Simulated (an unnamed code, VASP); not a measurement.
**Sc3Si2: VASP beside the unnamed code**

```
CELL_PARAMETERS angstrom
3.04820 1.75988 5.54818
-3.04820 1.75988 5.54818
0.00000 -3.51975 5.54818
ATOMIC_POSITIONS crystal
Sc 0.05625 0.44375 0.75000
Sc 0.75000 0.05625 0.44375
Sc 0.44375 0.75000 0.05625
Sc 0.94375 0.55625 0.25000
Sc 0.25000 0.94375 0.55625
Sc 0.55625 0.25000 0.94375
Si 0.85218 0.85218 0.85218
Si 0.64782 0.64782 0.64782
Si 0.14782 0.14782 0.14782
Si 0.35218 0.35218 0.35218
```

Alike in both runs: task single point; functional PBE; k mesh 6 × 6 × 6; occupations gaussian, width 0.1 eV; no spin polarisation.

|  | VASP | unnamed code |
| --- | --- | --- |
| version | VASP 6.6.1 | unnamed code |
| potentials or method | VASP PAW PBE potentials, release 64 (Sc_sv, Si) | scalar-relativistic, plane waves, PAW |
| plane-wave cutoff (eV) | 500 | 420 |
| valence electrons in the cell | 82 | 82 |

|  | VASP | unnamed code | unnamed code less VASP |
| --- | --- | --- | --- |
| gap on the k mesh at the Fermi level (eV) | none | none | - |
| rms of the force components (eV/Å) | 0.404 | 0.405 | +0.0005 |

Atom by atom the forces differ by 0.002 eV/Å (rms over components). A gap of «none» marks a metal or a gap that the smearing closes.

Run times:

|  | VASP | unnamed code |
| --- | --- | --- |
| wall time | not given | 19 s |
| run on | 1 core | 1 thread |
| processor | Intel Xeon 8259CL | Arm Neoverse V1 |
| launch command | `mpirun -np 1 vasp_std > vasp.out` | `dft run input.yaml --threads 1 --pin off --max-ram 2560MiB --backend cpu --events-out ev --progress --plain --runs-dir out` |

Each time is that of a single run on a host shared with other jobs, which can slow it. A time includes anything else that the run computed. The unnamed code was a development build. These times show the scale of the cost.
